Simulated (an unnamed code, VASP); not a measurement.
# One calculation of Cu, two programs

Contents of INCAR:

```
PREC = Accurate
ENCUT = 520
EDIFF = 1E-6
ISMEAR = 0
SIGMA = 0.15
LREAL = F
LASPH = T
NELM = 80
ALGO = Fast
ISIF = 2
LWAVE = F
LCHARG = T
GGA = PE
LELF = T
LVHAR = T
NBANDS = 54
```

Contents of KPOINTS:

```
Automatic mesh
0
Gamma
  12 12 12
```

File POSCAR:

```
Cu
1.0
   -3.6150000000      3.6150000000      0.0000000000
   -3.6150000000      0.0000000000      3.6150000000
    0.0000000000      3.6150000000      3.6150000000
Cu
8
Direct
    0.0829875519      0.0829875519     -0.0829875519
    0.5000000000      0.0000000000      0.0000000000
    0.0000000000      0.5000000000      0.0000000000
    0.0000000000      0.0000000000      0.5000000000
    0.5000000000      0.5000000000      0.0000000000
    0.5000000000      0.0000000000      0.5000000000
    0.0000000000      0.5000000000      0.5000000000
    0.5000000000      0.5000000000      0.5000000000
```

Input for the unnamed code:

```yaml
crystal:
  lattice:
    - [-3.615, 3.615, 0.0]
    - [-3.615, 0.0, 3.615]
    - [0.0, 3.615, 3.615]
  atoms:
    - { symbol: Cu, position: [0.0829875519, 0.0829875519, -0.0829875519] }
    - { symbol: Cu, position: [0.5, 0.0, 0.0] }
    - { symbol: Cu, position: [0.0, 0.5, 0.0] }
    - { symbol: Cu, position: [0.0, 0.0, 0.5] }
    - { symbol: Cu, position: [0.5, 0.5, 0.0] }
    - { symbol: Cu, position: [0.5, 0.0, 0.5] }
    - { symbol: Cu, position: [0.0, 0.5, 0.5] }
    - { symbol: Cu, position: [0.5, 0.5, 0.5] }
basis:
  ecutwfc: 420
kpoints:
  mp_grid: { grid: [12, 12, 12] }
hamiltonian:
  xc: pbe
scf:
  occupations: { method: gaussian, width: 0.15 }
output:
  forces: true
  stress: true
  eigenvalues: true
  write_density: true
  write_potential: true
  elf: true
  volumetric_format: npy
```

Alike in both runs: task single point; functional PBE; k mesh 12 × 12 × 12; occupations gaussian, width 0.15 eV; no spin polarisation.

|  | VASP | unnamed code |
| --- | --- | --- |
| version | VASP 6.6.1 | unnamed code |
| potentials or method | VASP PAW PBE potentials, release 64 (Cu) | scalar-relativistic, plane waves, PAW |
| plane-wave cutoff (eV) | 520 | 420 |
| valence electrons in the cell | 88 | 152 |

```tsv
	VASP	unnamed code	unnamed code less VASP
gap on the k mesh at the Fermi level (eV)	none	none	-
pressure (GPa)	10.2	9.7	-0.48
traceless stress, the component that is largest in VASP (GPa)	-2.01	-2.00	+0.008
rms of the force components (eV/Å)	1.411	1.403	-0.0073
```

Atom by atom the forces differ by 0.008 eV/Å (rms over components). A gap of «none» marks a metal or a gap that the smearing closes. With one functional, cell and mesh, what is left measures potentials, basis and numerics. VASP's potentials hold 88 valence electrons a cell and the unnamed code's 152, so a difference there can come from the potentials and not from the codes.

Run times:

|  | unnamed code | VASP |
| --- | --- | --- |
| wall time | 90 s | not given |
| run on | 2 threads | 1 core |
| processor | Intel Xeon Platinum 8375C (Ice Lake) | AMD EPYC 9R45 (Zen 5) |
| launch command | `dft run input.yaml --threads 2 --pin off --max-ram 5120MiB --backend cpu --events-out ev --progress --plain --runs-dir out` | `mpirun -np 1 vasp_std > vasp.out` |

Each run was timed once on a shared host, so it is rough. A run may also have computed things that aren't shown. The unnamed code was a development build.
